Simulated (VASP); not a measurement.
# GaAs (P1) in VASP: single point with r2SCAN

Aim: the single point of GaAs with r2SCAN.

Everything below comes from runs of VASP 6.6.1. Logs are shortened: lines on timing, memory, paths and dates and some standing lists are left out, and cuts for length are marked.

## (1) The cell of the first run

The typed cell holds 36 atoms: a = 12.198 Å, b = 12.198 Å, c = 8.132 Å, α = 60.00°, β = 60.00°, γ = 60.00°.

## (2) Single point, r2SCAN

Contents of POSCAR:

```
GaAs
1.0
    0.0000000000      8.6252730000      8.6252730000
    8.6252730000      0.0000000000      8.6252730000
    5.7501820000      5.7501820000      0.0000000000
Ga As
18 18
Direct
    0.0076670000     -0.0021740000      0.0019420000
   -0.0013600000     -0.0024640000      0.4947140000
   -0.0029730000      0.3347170000     -0.0026930000
   -0.0024380000      0.3342130000      0.5011310000
   -0.0050420000      0.6714000000     -0.0062250000
   -0.0008090000      0.6682500000      0.4821210000
    0.3379260000     -0.0036290000     -0.0010480000
    0.3277310000      0.0073370000      0.5028330000
    0.3294200000      0.3343010000     -0.0111690000
    0.3292070000      0.3387270000      0.5044180000
    0.3327120000      0.6629310000      0.0007680000
    0.3355030000      0.6652500000      0.5035940000
    0.6627080000     -0.0001060000     -0.0038030000
    0.6590390000     -0.0005710000      0.4986080000
    0.6684540000      0.3321610000     -0.0000560000
    0.6676470000      0.3399550000      0.5046960000
    0.6683280000      0.6732200000     -0.0069160000
    0.6689770000      0.6709890000      0.5106090000
    0.0838140000      0.0860720000      0.1181030000
    0.0805660000      0.0816530000      0.6235890000
    0.0728470000      0.4205710000      0.1230720000
    0.0835060000      0.4138650000      0.6259420000
    0.0826560000      0.7500630000      0.1260770000
    0.0825670000      0.7490510000      0.6222280000
    0.4095600000      0.0838020000      0.1163420000
    0.4162060000      0.0834640000      0.6172070000
    0.4171340000      0.4104780000      0.1249510000
    0.4145180000      0.4099480000      0.6204340000
    0.4195270000      0.7493840000      0.1221830000
    0.4151750000      0.7549490000      0.6229620000
    0.7464450000      0.0824850000      0.1281070000
    0.7490920000      0.0855920000      0.6178470000
    0.7488590000      0.4151660000      0.1217800000
    0.7524680000      0.4181600000      0.6220720000
    0.7524260000      0.7530490000      0.1259280000
    0.7540580000      0.7552350000      0.6262610000
```

Contents of INCAR.step1:

```
SYSTEM = GaAs
PREC = Accurate
ENCUT = 550
ISMEAR = -1
SIGMA = 0.1
LREAL = Auto
LASPH = .TRUE.
NELM = 120
NBANDS = 186
GGA = PE
ALGO = Normal
EDIFF = 1E-5
LWAVE = .TRUE.
LCHARG = .FALSE.
GGA_COMPAT = .FALSE.
KPAR = 4
```

Contents of INCAR.step2:

```
SYSTEM = GaAs
PREC = Accurate
ENCUT = 550
EDIFF = 1E-6
ISMEAR = -1
SIGMA = 0.1
LREAL = Auto
LASPH = .TRUE.
NELM = 120
ALGO = Normal
ISIF = 2
LWAVE = .FALSE.
LCHARG = .FALSE.
METAGGA = R2SCAN
LMIXTAU = .TRUE.
NBANDS = 186
ISTART = 1
GGA_COMPAT = .FALSE.
KPAR = 4
```

Contents of KPOINTS:

```
regular mesh
0
G
  2 2 3
  0 0 0
```

Potentials or basis: VASP PAW PBE potentials, release 64 (Ga_d, As).

On the command line:

```console
$ cat potpaw_PBE.64/Ga_d/POTCAR potpaw_PBE.64/As/POTCAR > POTCAR
$ cp INCAR.step1 INCAR
$ mpirun -np 4 vasp_std > vasp.out
$ cp INCAR.step2 INCAR
$ mpirun -np 4 vasp_std > vasp.out
```

OUTCAR:

```text
SYSTEM = GaAs
   PREC = Accurate
   ENCUT = 550
   EDIFF = 1E-6
   ISMEAR = -1
   LREAL = Auto
   LASPH = .TRUE.
   NELM = 120
   ISIF = 2
   METAGGA = R2SCAN
   ISTART = 1

 ion  position               nearest neighbor table
   1  0.008  0.998  0.002-  19 2.41  23 2.47  20 2.52  31 2.60
   2  0.999  0.998  0.495-  24 2.48  32 2.49  19 2.50  20 2.51
   3  0.997  0.335  0.997-  21 2.45  22 2.47  33 2.47  19 2.48
   4  0.998  0.334  0.501-  34 2.44  22 2.48  21 2.51  20 2.52
   5  0.995  0.671  0.994-  35 2.42  24 2.47  21 2.50  23 2.54
   6  0.999  0.668  0.482-  23 2.37  36 2.45  22 2.54  24 2.57
[... 28 lines left out ...]
  35  0.752  0.753  0.126-   5 2.42  13 2.46  17 2.52  18 2.55
  36  0.754  0.755  0.626-  17 2.44  14 2.44   6 2.45  18 2.45

  LATTYP: Found a base centered monoclinic cell.
 ALAT       =    17.7232512202
 B/A-ratio  =     0.6882472016
 C/A-ratio  =     0.4588314677
 COS(beta)  =    -0.2294157339

  Lattice vectors:

 A1 = (  -5.7501820000,   2.8750910000,   8.6252730000)
 A2 = (   2.8750910000,  -5.7501820000,   8.6252730000)
 A3 = (   5.7501820000,   5.7501820000,   0.0000000000)

Analysis of symmetry for initial positions (statically):
=====================================================================
 Subroutine PRICEL returns:
 Original cell was already a primitive cell.

 Routine SETGRP: Setting up the symmetry group for a
 base centered monoclinic supercell.

 Subroutine GETGRP returns: Found  1 space group operations
 (whereof  1 operations were pure point group operations)
 out of a pool of  4 trial point group operations.

The static configuration has the point symmetry C_1 .

Analysis of symmetry for dynamics (positions and initial velocities):
=====================================================================
 Subroutine PRICEL returns:
 Original cell was already a primitive cell.

 Routine SETGRP: Setting up the symmetry group for a
 base centered monoclinic supercell.

 Subroutine GETGRP returns: Found  1 space group operations
 (whereof  1 operations were pure point group operations)
 out of a pool of  4 trial point group operations.

The dynamic configuration has the point symmetry C_1 .

 Subroutine INISYM returns: Found  1 space group operations
 (whereof  1 operations are pure point group operations),
 and found     1 'primitive' translations

[... 168 lines left out ...]
   IBRION =     -1    ionic relax: 0-MD 1-quasi-New 2-CG
   NFREE  =      0    steps in history (QN), initial steepest desc. (CG)
   ISIF   =      2    stress and relaxation
   ISYM   =      2    0-nonsym 1-usesym 2-fastsym
   POTIM  = 0.5000    time-step for ionic-motion
   TEBEG  =    0.0;   TEEND  =   0.0 temperature during run
   PSTRESS=    0.0 pullay stress
   NELECT =     324.0000    total number of electrons
   NUPDOWN=      -1.0000    fix difference up-down
   EMIN   =  10.00;   EMAX   =-10.00  energy-range for DOS
   EFERMI =   0.00;   METHOD = LEGACY
   ISMEAR =    -1;   SIGMA  =   0.10  broadening in eV -4-tet -1-fermi 0-gaus
   EFERMI_NEDOS =   21; number of points for ismear=-14 and -15
   IALGO  =     38    algorithm
   IMIX   =      4    mixing-type and parameters
     AMIX     =   0.40;   BMIX     =  1.00
     AMIX_MAG =   1.60;   BMIX_MAG =  1.00
  volume/ion in A,a.u.               =      23.77       160.38
  Fermi-wavevector in a.u.,A,eV,Ry     =   1.184415  2.238221 19.086797  1.402840
  Thomas-Fermi vector in A             =   2.320630
   LORBIT       =      0    0 simple, 1 ext, 2 COOP (PROOUT), +10 PAW based schemes
   METAGGA = R2SCAN    functional components
   LHFCALC =     F    Hartree Fock is set to
   AEXX    =    0.0000 exact exchange contribution
   IVDW    =     0    specifies the selected vdW correction
   LEPSILON=     F    determine dielectric tensor
   LRPA    =     F    only Hartree local field effects (RPA)
 non-spin polarized calculation
  energy-cutoff  :      550.00
  volume of cell :      855.57
 maximum number of plane-waves:     25081
 NGX is ok and might be reduce to    96
   NGX = 47   NGY = 47   NGZ = 31

 number of electron     324.0000009 magnetization

 Free energy of the ion-electron system (eV)
  ---------------------------------------------------
  ext. energy  EPLUGINS =         0.00000000
  ---------------------------------------------------
  free energy    TOTEN  =      -485.58537562 eV

  energy without entropy =     -485.57024198  energy(sigma->0) =     -485.57780880

 E-fermi :   3.5919     XC(G=0): -10.0114

 val. band max:        3.2796773477   @ k =   0.0000   0.0000   0.0000
 cond. band min:       3.8023554598   @ k =   0.0000   0.0000   0.0000
 fundamental gap:      0.5226781121
 Fermi energy:         3.5919246616

 k-point     1 :       0.0000    0.0000    0.0000
  band No.  band energies     occupation
      1     -12.1658      2.00000
      2     -12.1277      2.00000
      3     -12.1264      2.00000
      4     -12.1090      2.00000
      5     -12.0978      2.00000
      6     -12.0971      2.00000
[... 1405 lines left out ...]
    173       6.6572      0.00000
    174       6.7216      0.00000
 [bands above 174 left out]

------------------------ aborting loop because EDIFF is reached ----------------------------------------

  FORCE on cell =-STRESS in cart. coord.  units (eV):
  Direction    XX          YY          ZZ          XY          YZ          ZX
  --------------------------------------------------------------------------------------
  -------------------------------------------------------------------------------------
  Total      -13.6827923    -13.8677839    -13.6088595      1.5949206      2.0607278      0.7526846
  in kB      -25.6228852    -25.9693070    -25.4844359      2.9867053      3.8589925      1.4095041
  external PRESSURE =     -25.6922094 kB  Pullay stress =       0.0000000 kB

 VOLUME and BASIS-vectors are now :
 -----------------------------------------------------------------------------
  energy-cutoff  :      550.00
  volume of cell :      855.57
      direct lattice vectors                 reciprocal lattice vectors
     0.000000000  8.625273000  8.625273000    -0.057969180  0.057969180  0.057969180
     8.625273000  0.000000000  8.625273000     0.057969180 -0.057969180  0.057969180
     5.750182000  5.750182000  0.000000000     0.086953769  0.086953769 -0.086953769

 POSITION                                       TOTAL-FORCE (eV/Angst)
 -----------------------------------------------------------------------------------
      8.61769      0.07730      8.67265         0.054805     -0.837641     -0.460756
     11.44872     11.45824     17.21756         0.111872      0.017735      0.087368
      8.62172     14.33433     11.48666         0.034728     -0.081061     -0.199242
      5.76427     11.48584     11.48692        -0.492660      0.164201      0.063006
     11.50540     14.29617     14.37279        -0.124256      0.344431      0.219656
      8.53612     11.39058     14.38213         0.528905      1.111178     -0.193514
[... 28 lines left out ...]
      7.21936      7.21399     12.98513         0.232309     -0.202983     -0.620836
     10.11522     10.10507     13.01806        -0.261646     -0.205369     -0.247558
 -----------------------------------------------------------------------------------
    total drift:                                0.008094      0.000649     -0.008666

  FREE ENERGIE OF THE ION-ELECTRON SYSTEM (eV)
  ---------------------------------------------------
  free  energy   TOTEN  =      -485.5853756242 eV

  energy  without entropy=     -485.5702419816  energy(sigma->0) =     -485.57780880
```

OUTCAR.step1:

```text
SYSTEM = GaAs
   PREC = Accurate
   ENCUT = 550
   ISMEAR = -1
   LREAL = Auto
   LASPH = .TRUE.
   NELM = 120
[... 1747 lines left out ...]
      8.53612     11.39058     14.38213         0.509333      1.094358     -0.209283
[... 28 lines left out ...]
      7.21936      7.21399     12.98513         0.247907     -0.177540     -0.634196
     10.11522     10.10507     13.01806        -0.237183     -0.167213     -0.205035
 -----------------------------------------------------------------------------------
    total drift:                                0.001120     -0.005545     -0.009313

  FREE ENERGIE OF THE ION-ELECTRON SYSTEM (eV)
  ---------------------------------------------------
  free  energy   TOTEN  =      -147.8249860720 eV

  energy  without entropy=     -147.7781210830  energy(sigma->0) =     -147.80155358
```

Wall time 83 min (4 MPI ranks of Intel Xeon 6975P-C (Granite Rapids), shared host); peak memory 1.9 GiB.

What came out:

```yaml
Free_energy: -485.5854 eV
Pressure: -2.6 GPa
Largest_force: 1.754 eV/Å
Band_gap_on_the_k_mesh: 0.52 eV
```

Forces in eV/Å, atoms in the order of the input:
```
Ga   0.055 -0.838 -0.461
Ga   0.112  0.018  0.087
Ga   0.035 -0.081 -0.199
Ga  -0.493  0.164  0.063
Ga  -0.124  0.344  0.220
Ga   0.529  1.111 -0.194
Ga  -0.352 -0.781 -0.428
Ga  -0.722 -0.463 -0.233
Ga   0.418  0.182 -0.308
Ga  -1.247 -0.574 -0.567
Ga  -0.091  0.184  0.160
Ga  -0.177 -0.244 -0.094
Ga   0.204 -0.068  0.362
Ga   0.156  0.171  0.775
Ga  -0.133 -0.161 -0.344
Ga  -0.866 -0.491 -0.556
Ga   0.021  0.597 -0.435
Ga  -0.313 -0.476 -0.215
As   0.064  0.523  0.170
As   0.227 -0.023  0.015
As  -0.045  0.523  0.439
As   0.213 -0.477  0.153
As  -0.709 -0.487  0.309
As  -0.354 -0.115  0.043
As   0.658  0.910  0.534
As   0.857  0.177 -0.001
As   0.142 -0.276  0.077
As   0.937  0.629  1.343
As  -0.026  0.029 -0.349
As  -0.049  0.306 -0.028
As  -0.506  0.016  0.274
As   0.184 -0.077 -0.156
As   0.662  0.053  0.360
As   0.763  0.102  0.051
As   0.232 -0.203 -0.621
As  -0.262 -0.205 -0.248
```

Stress tensor (GPa, compression positive):
```
-2.56  0.30  0.14
 0.30 -2.60  0.39
 0.14  0.39 -2.55
```

Levels at points of the mesh, in eV from the valence-band top:
```
           k point  band 160  band 161  band 162  band 163  band 164  band 165
(0.00, 0.00, 0.00)     -0.10     -0.02      0.00      0.52      1.11      1.25
(0.50, 0.00, 0.00)     -0.43     -0.38     -0.30      1.13      1.67      1.72
(0.00, 0.50, 0.00)     -0.45     -0.36     -0.30      1.09      1.63      1.72
(0.50, 0.50, 0.00)     -0.94     -0.63     -0.51      1.18      1.72      1.87
```

Caveat: semilocal functionals underestimate gaps, and a narrow one can read as zero; the PAW data sets were made with another functional, which shifts forces and pressure a little.
